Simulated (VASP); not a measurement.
# PbO2 (P-3m1) in VASP: a series of runs

Runs on PbO2. Level: PBEsol. Tasks: single point, relaxation of cell and atoms.

Program: VASP 6.6.1. These are calculated values, not measurements. Logs are shortened: lines on timing, memory, paths and dates and some standing lists are left out, and cuts for length are marked.

**1. The cell of the first run**

Symmetry: P-3m1, No. 164, trigonal system. Conventional cell: a = 3.371 Å, b = 3.371 Å, c = 4.827 Å, α = 90.00°, β = 90.00°, γ = 120.00°. Within 2.9 Å of Pb (site symmetry -3m) lie 6 O at 2.21 Å. O (site symmetry 3m) has 3 Pb at 2.21 Å and 3 O at 2.87 Å within 2.9 Å.

**2. Single point, PBEsol**

The input, INCAR:

```
SYSTEM = PbO2
PREC = Accurate ; ENCUT = 520
EDIFF = 1E-7 ; ISMEAR = 0
SIGMA = 0.02 ; LREAL = .False.
LASPH = .True. ; NELM = 100
ALGO = Normal ; ISIF = 2
LWAVE = .False. ; LCHARG = .False.
GGA = PS ; NBANDS = 20
```

The input, KPOINTS:

```
regular mesh
0
Gamma
  12 12 6
  0 0 0
```

The input, POSCAR:

```
PbO2
1.0
    3.3711887778      0.0000000000      0.0000000000
   -1.6855943889      2.9195351225      0.0000000000
    0.0000000000      0.0000000000      4.8272507637
Pb O
1 2
Direct
    0.0000000000      0.0000000000      0.0000000000
    0.6666666667      0.3333333333      0.7818968709
    0.3333333333      0.6666666667      0.2181031291
```

Potentials or basis: VASP PAW PBE potentials, release 64 (Pb_d, O).

Run with:

```
$ cat potpaw_PBE.64/Pb_d/POTCAR potpaw_PBE.64/O/POTCAR > POTCAR
$ mpirun -np 1 vasp_std > vasp.out
```

OUTCAR:

```text
SYSTEM = PbO2
   PREC = Accurate
   ENCUT = 520
   EDIFF = 1E-7
   ISMEAR = 0
   LREAL = .False.
   LASPH = .True.
   NELM = 100
   ISIF = 2
   GGA = PS

 ion  position               nearest neighbor table
   1  0.000  0.000  0.000-   2 2.21   3 2.21   3 2.21   2 2.21   2 2.21   3 2.21
   2  0.667  0.333  0.782-   1 2.21   1 2.21   1 2.21
   3  0.333  0.667  0.218-   1 2.21   1 2.21   1 2.21

  LATTYP: Found a hexagonal cell.
 ALAT       =     3.3711887778
 C/A-ratio  =     1.4319135124

  Lattice vectors:

 A1 = (   3.3711887778,   0.0000000000,   0.0000000000)
 A2 = (  -1.6855943889,   2.9195351225,   0.0000000000)
 A3 = (   0.0000000000,   0.0000000000,   4.8272507637)

Analysis of symmetry for initial positions (statically):
=====================================================================
 Subroutine PRICEL returns:
 Original cell was already a primitive cell.

 Routine SETGRP: Setting up the symmetry group for a
 hexagonal supercell.

 Subroutine GETGRP returns: Found 12 space group operations
 (whereof 12 operations were pure point group operations)
 out of a pool of 24 trial point group operations.

The static configuration has the point symmetry D_3d.

Analysis of symmetry for dynamics (positions and initial velocities):
=====================================================================
 Subroutine PRICEL returns:
 Original cell was already a primitive cell.

 Routine SETGRP: Setting up the symmetry group for a
 hexagonal supercell.

 Subroutine GETGRP returns: Found 12 space group operations
 (whereof 12 operations were pure point group operations)
 out of a pool of 24 trial point group operations.

The dynamic configuration has the point symmetry D_3d.

 Subroutine INISYM returns: Found 12 space group operations
 (whereof 12 operations are pure point group operations),
 and found     1 'primitive' translations

----------------------------------------------------------------------------------------

                                     Primitive cell

  volume of cell :      47.5113

  direct lattice vectors                    reciprocal lattice vectors
     3.371188778  0.000000000  0.000000000     0.296631267  0.171260142  0.000000000
    -1.685594389  2.919535123  0.000000000     0.000000000  0.342520284  0.000000000
     0.000000000  0.000000000  4.827250764     0.000000000  0.000000000  0.207157251

  length of vectors
     3.371188778  3.371188778  4.827250764     0.342520284  0.342520284  0.207157251

  position of ions in fractional coordinates (direct lattice)
     0.000000000  0.000000000  0.000000000
     0.666666667  0.333333333  0.781896871
     0.333333333  0.666666667  0.218103129

  ion indices of the primitive-cell ions
   primitive index   ion index
                 1           1
                 2           2
                 3           3

----------------------------------------------------------------------------------------

 KPOINTS: regular mesh

Automatic generation of k-mesh.
 Grid dimensions read from file:
 generate k-points for:   12   12    6

 Generating k-lattice:

  Cartesian coordinates                     Fractional coordinates (reciprocal lattice)
     0.024719272  0.014271679  0.000000000     0.083333333  0.000000000  0.000000000
     0.000000000  0.028543357  0.000000000     0.000000000  0.083333333  0.000000000
     0.000000000  0.000000000  0.034526209     0.000000000  0.000000000  0.166666667

  Length of vectors
     0.028543357  0.028543357  0.034526209

  Shift w.r.t. Gamma in fractional coordinates (k-lattice)
     0.000000000  0.000000000  0.000000000

 Subroutine IBZKPT returns following result:
 ===========================================

 Found    100 irreducible k-points:

 Following reciprocal coordinates:
            Coordinates               Weight
  0.000000  0.000000  0.000000      1.000000
  0.083333  0.000000  0.000000      6.000000
  0.166667  0.000000  0.000000      6.000000
  0.250000  0.000000  0.000000      6.000000
  0.333333  0.000000  0.000000      6.000000
  0.416667  0.000000  0.000000      6.000000
[... 16 lines left out ...]
  0.166667  0.000000  0.166667      6.000000
  0.000000  0.166667  0.166667      6.000000
 [... further k-points ...]
   k-points           NKPTS =    100   k-points in BZ     NKDIM =    100   number of bands    NBANDS=     20
   number of dos      NEDOS =    301   number of ions     NIONS =      3
   total plane-waves  NPLWV =  28224
   dimension x,y,z NGX =    28 NGY =   28 NGZ =   36
   dimension x,y,z NGXF=    56 NGYF=   56 NGZF=   72
   ions per type =               1   2
   NGX,Y,Z   is equivalent  to a cutoff of  13.81, 13.81, 12.40 a.u.
   NGXF,Y,Z  is equivalent  to a cutoff of  27.62, 27.62, 24.80 a.u.
 SYSTEM =  PbO2
   PREC   = accura    normal or accurate (medium, high low for compatibility)
   ISTART =      0    job   : 0-new  1-cont  2-samecut
   ICHARG =      2    charge: 1-file 2-atom 10-const
   ISPIN  =      1    spin polarized calculation?
   LNONCOLLINEAR =      F non collinear calculations
   LSORBIT =      F    spin-orbit coupling
   LASPH  =      T    aspherical Exc in radial PAW
   ENCUT  =  520.0 eV  38.22 Ry    6.18 a.u.   6.27  6.27  8.98*2*pi/ulx,y,z
   NELM   =    100;   NELMIN=  2; NELMDL= -5     # of ELM steps
   EDIFF  = 0.1E-06   stopping-criterion for ELM
   LREAL  =      F    real-space projection
   EDIFFG = 0.1E-05   stopping-criterion for IOM
   NSW    =      0    number of steps for IOM
   IBRION =     -1    ionic relax: 0-MD 1-quasi-New 2-CG
   NFREE  =      0    steps in history (QN), initial steepest desc. (CG)
   ISIF   =      2    stress and relaxation
   ISYM   =      2    0-nonsym 1-usesym 2-fastsym
   POTIM  = 0.5000    time-step for ionic-motion
   TEBEG  =    0.0;   TEEND  =   0.0 temperature during run
   PSTRESS=    0.0 pullay stress
   NELECT =      26.0000    total number of electrons
   NUPDOWN=      -1.0000    fix difference up-down
   EMIN   =  10.00;   EMAX   =-10.00  energy-range for DOS
   EFERMI =   0.00;   METHOD = LEGACY
   ISMEAR =     0;   SIGMA  =   0.02  broadening in eV -4-tet -1-fermi 0-gaus
   EFERMI_NEDOS =   21; number of points for ismear=-14 and -15
   IALGO  =     38    algorithm
   IMIX   =      4    mixing-type and parameters
     AMIX     =   0.40;   BMIX     =  1.00
     AMIX_MAG =   1.60;   BMIX_MAG =  1.00
  volume/ion in A,a.u.               =      15.84       106.87
  Fermi-wavevector in a.u.,A,eV,Ry     =   1.339061  2.530459 24.396398  1.793085
  Thomas-Fermi vector in A             =   2.467483
   LORBIT       =      0    0 simple, 1 ext, 2 COOP (PROOUT), +10 PAW based schemes
   GGA     = PS    functional components
   LHFCALC =     F    Hartree Fock is set to
   AEXX    =    0.0000 exact exchange contribution
   IVDW    =     0    specifies the selected vdW correction
   LEPSILON=     F    determine dielectric tensor
   LRPA    =     F    only Hartree local field effects (RPA)
 non-spin polarized calculation
 Gauss-broadening in eV      SIGMA  =   0.02
  energy-cutoff  :      520.00
  volume of cell :       47.51
 maximum number of plane-waves:      1308
 NGX is ok and might be reduce to    28

 number of electron      26.0000010 magnetization

 Free energy of the ion-electron system (eV)
  ---------------------------------------------------
  ext. energy  EPLUGINS =         0.00000000
  ---------------------------------------------------
  free energy    TOTEN  =       -16.69018986 eV

  energy without entropy =      -16.69018986  energy(sigma->0) =      -16.69018986

 E-fermi :   2.8113     XC(G=0): -10.0765

 val. band max:        2.6332780117   @ k =   0.3333   0.3333   0.5000
 cond. band min:       3.3248634332   @ k =   0.0000   0.0000   0.0000
 fundamental gap:      0.6915854215
 Fermi energy:         2.8112558282

 k-point     1 :       0.0000    0.0000    0.0000
  band No.  band energies     occupation
      1     -15.3719      2.00000
      2     -13.3087      2.00000
      3     -12.6035      2.00000
      4     -12.6035      2.00000
      5     -12.2848      2.00000
      6     -12.2270      2.00000
[... 12 lines left out ...]
     19      18.6851      0.00000
     20      19.2511      0.00000

 k-point     2 :       0.0833    0.0000    0.0000
  band No.  band energies     occupation
      1     -15.3005      2.00000
      2     -13.6112      2.00000
      3     -12.5779      2.00000
      4     -12.3858      2.00000
      5     -12.2779      2.00000
      6     -12.2296      2.00000
[... 12 lines left out ...]
     19      17.8634      0.00000
     20      19.7668      0.00000

 k-point     3 :       0.1667    0.0000    0.0000
  band No.  band energies     occupation
      1     -15.1067      2.00000
      2     -14.0424      2.00000
      3     -12.5118      2.00000
      4     -12.3527      2.00000
      5     -12.2558      2.00000
      6     -12.2315      2.00000
[... 12 lines left out ...]
     19      16.6585      0.00000
     20      19.7532      0.00000

 k-point     4 :       0.2500    0.0000    0.0000
  band No.  band energies     occupation
      1     -14.8979      2.00000
      2     -14.3224      2.00000
      3     -12.4410      2.00000
      4     -12.3915      2.00000
      5     -12.2249      2.00000
      6     -12.2113      2.00000
[... 12 lines left out ...]
     19      15.6315      0.00000
     20      18.5295      0.00000

 k-point     5 :       0.3333    0.0000    0.0000
  band No.  band energies     occupation
      1     -14.9445      2.00000
      2     -14.2068      2.00000
      3     -12.4434      2.00000
      4     -12.4083      2.00000
      5     -12.1965      2.00000
      6     -12.1488      2.00000
[... 12 lines left out ...]
     19      14.9068      0.00000
     20      17.5204      0.00000
[... 353 lines left out ...]
      6     -12.2299      2.00000
[... 12 lines left out ...]
     19      17.8009      0.00000
     20      20.0572      0.00000

 k-point    22 :       0.0000    0.0833    0.1667
  band No.  band energies     occupation
      1     -15.2830      2.00000
      2     -13.6337      2.00000
      3     -12.5780      2.00000
      4     -12.3917      2.00000
      5     -12.2656      2.00000
      6     -12.2299      2.00000
[... 12 lines left out ...]
     19      17.9048      0.00000
     20      19.9235      0.00000

 k-point    23 :       0.1667    0.0000    0.1667
  band No.  band energies     occupation
      1     -15.0863      2.00000
      2     -14.0655      2.00000
      3     -12.5117      2.00000
      4     -12.3515      2.00000
      5     -12.2509      2.00000
      6     -12.2319      2.00000
[... 12 lines left out ...]
     19      16.5822      0.00000
     20      20.1797      0.00000

 k-point    24 :       0.0000    0.1667    0.1667
  band No.  band energies     occupation
      1     -15.0937      2.00000
      2     -14.0513      2.00000
      3     -12.5121      2.00000
      4     -12.3562      2.00000
      5     -12.2439      2.00000
      6     -12.2317      2.00000
[... 12 lines left out ...]
     19      16.7849      0.00000
     20      19.7404      0.00000

 [... further k-points ...]
[... 5 lines left out ...]
  --------------------------------------------------------------------------------------
  -------------------------------------------------------------------------------------
  Total        0.1185778      0.1185778     -0.0044082      0.0000000     -0.0000000      0.0000000
  in kB        3.9986869      3.9986869     -0.1486528      0.0000000     -0.0000000      0.0000000
  external PRESSURE =       2.6162403 kB  Pullay stress =       0.0000000 kB

 VOLUME and BASIS-vectors are now :
 -----------------------------------------------------------------------------
  energy-cutoff  :      520.00
  volume of cell :       47.51
      direct lattice vectors                 reciprocal lattice vectors
     3.371188778  0.000000000  0.000000000     0.296631267  0.171260142  0.000000000
    -1.685594389  2.919535123  0.000000000     0.000000000  0.342520284  0.000000000
     0.000000000  0.000000000  4.827250764     0.000000000  0.000000000  0.207157251

 POSITION                                       TOTAL-FORCE (eV/Angst)
 -----------------------------------------------------------------------------------
      0.00000      0.00000      0.00000        -0.000000      0.000000      0.000000
      1.68559      0.97318      3.77441        -0.000000      0.000000     -0.030643
     -0.00000      1.94636      1.05284         0.000000     -0.000000      0.030643
 -----------------------------------------------------------------------------------
    total drift:                                0.000000     -0.000000     -0.000000

  FREE ENERGIE OF THE ION-ELECTRON SYSTEM (eV)
  ---------------------------------------------------
  free  energy   TOTEN  =       -16.6901898601 eV

  energy  without entropy=      -16.6901898601  energy(sigma->0) =      -16.69018986
```

Wall time 98 s (1 thread of AMD EPYC 7R32 (Zen 2), shared host); peak memory 0.2 GiB.

What came out:

| Quantity | Value |
| --- | --- |
| Free energy | -16.6902 eV |
| Pressure | 0.3 GPa |
| Largest force | 0.031 eV/Å |
| Band gap on the k mesh | 0.69 eV (least direct gap 0.86 eV) |

Forces on the atoms (eV/Å):
```
Pb   0.000  0.000  0.000
O    0.000  0.000 -0.031
O    0.000  0.000  0.031
```

Levels at points of the mesh, in eV from the valence-band top:
| k point | band 9 | band 10 | band 11 | band 12 | band 13 | band 14 | band 15 | band 16 | band 17 | band 18 |
| --- | --- | --- | --- | --- | --- | --- | --- | --- | --- | --- |
| (0.00, 0.00, 0.00) | -1.33 | -1.33 | -0.47 | -0.47 | -0.17 | 0.69 | 5.38 | 10.61 | 10.61 | 10.71 |
| (0.50, 0.00, 0.00) | -3.71 | -2.84 | -1.54 | -0.18 | -0.15 | 3.41 | 6.74 | 9.72 | 11.10 | 11.72 |
| (0.00, 0.00, 0.50) | -1.37 | -1.37 | -1.27 | -0.41 | -0.41 | 1.96 | 4.95 | 10.57 | 10.57 | 11.92 |
| (0.50, 0.00, 0.50) | -4.07 | -2.73 | -1.07 | -0.34 | -0.22 | 3.29 | 6.43 | 9.25 | 11.60 | 11.79 |

Caveat: the PAW data sets were made with another functional, which shifts forces and pressure a little; spin-orbit coupling is left out, which moves the levels of the heavy elements.

**3. Relaxation of cell and atoms, PBEsol**

The input, INCAR:

```
SYSTEM = PbO2
PREC = Accurate
ENCUT = 600
EDIFF = 1E-6
ISMEAR = 0
SIGMA = 0.02
LREAL = .FALSE.
LASPH = .TRUE.
NELM = 100
ALGO = Normal
ISIF = 3
LWAVE = .FALSE.
LCHARG = .FALSE.
GGA = PS
IBRION = 2
NSW = 80
EDIFFG = -0.01
```

The input, KPOINTS:

```
Automatic mesh
0
G
  12 12 6
  0 0 0
```

POSCAR is that of step 2.

Potentials or basis: VASP PAW PBE potentials, release 64 (Pb_d, O).

Run with:

```
$ cat potpaw_PBE.64/Pb_d/POTCAR potpaw_PBE.64/O/POTCAR > POTCAR
$ mpirun -np 1 vasp_std > vasp.out
```

Wall time 8.6 min (1 thread of AMD EPYC 7R32 (Zen 2), shared host); peak memory 0.23 GiB.

Results (log left out):

```
Free energy                           : -16.6953 eV
Relaxed volume                        : 15.36 Å³/atom
Relaxed cell                          : a = 3.377 Å, b = 3.377 Å, c = 4.666 Å, α = 90.00°, β = 90.00°, γ = 120.00°
Space group after relaxing (to 0.1 Å) : P-3m1 (No. 164)
Energy gained by relaxing             : 0.6 meV/atom
Ionic steps                           : 12
Pressure after relaxing               : 0.0 GPa
Largest force after relaxing          : 0.009 eV/Å
Band gap on the k mesh                : 0.53 eV (least direct gap 0.64 eV)
```

Forces in eV/Å, atoms in the order of the input:
```
Pb   0.000  0.000  0.000
O    0.000  0.000 -0.009
O    0.000  0.000  0.009
```

Stress tensor (GPa, compression positive):
```
-0.06  0.00  0.00
 0.00 -0.06  0.00
 0.00  0.00  0.05
```

The path:
```csv
step,energy change (eV),largest force (eV/Å),pressure (GPa),volume (Å³)
1,0.0000,0.0298,0.18,47.51
2,-0.0001,0.0059,-0.28,47.63
3,-0.0001,0.0070,-0.12,47.59
4,-0.0002,0.0104,-0.13,47.54
5,-0.0004,0.0195,-0.08,47.41
6,-0.0007,0.0383,-0.06,47.14
7,-0.0006,0.0768,0.00,46.61
8,-0.0008,0.0534,-0.04,46.94
9,-0.0008,0.0514,-0.06,46.90
10,-0.0010,0.0460,-0.05,46.78
11,-0.0013,0.0333,-0.07,46.55
12,-0.0017,0.0088,-0.02,46.09
```

Final structure:
```xyz
3
Lattice="3.3773 0.0000 0.0000 -1.6886 2.9248 0.0000 0.0000 0.0000 4.6660" Properties=species:S:1:pos:R:3 pbc="T T T"
Pb    0.0000    0.0000    0.0000
O     1.6886    0.9749    3.6151
O     0.0000    1.9499    1.0509
```

Levels at points of the mesh, in eV from the valence-band top:
```tsv
k point	band 9	band 10	band 11	band 12	band 13	band 14	band 15	band 16	band 17
(0.00, 0.00, 0.00)	-1.38	-1.38	-0.56	-0.56	-0.12	0.53	5.34	10.51	10.51
(0.50, 0.00, 0.00)	-3.69	-2.93	-1.65	-0.22	-0.22	3.35	6.69	9.70	11.16
(0.00, 0.00, 0.50)	-1.44	-1.44	-1.43	-0.46	-0.46	2.01	4.87	10.46	10.46
(0.50, 0.00, 0.50)	-4.18	-2.77	-1.07	-0.44	-0.30	3.21	6.31	9.18	11.66
```

Caveat: the PAW data sets were made with another functional, which shifts forces and pressure a little; spin-orbit coupling is left out, which moves the levels of the heavy elements. A k mesh can miss the band edges.
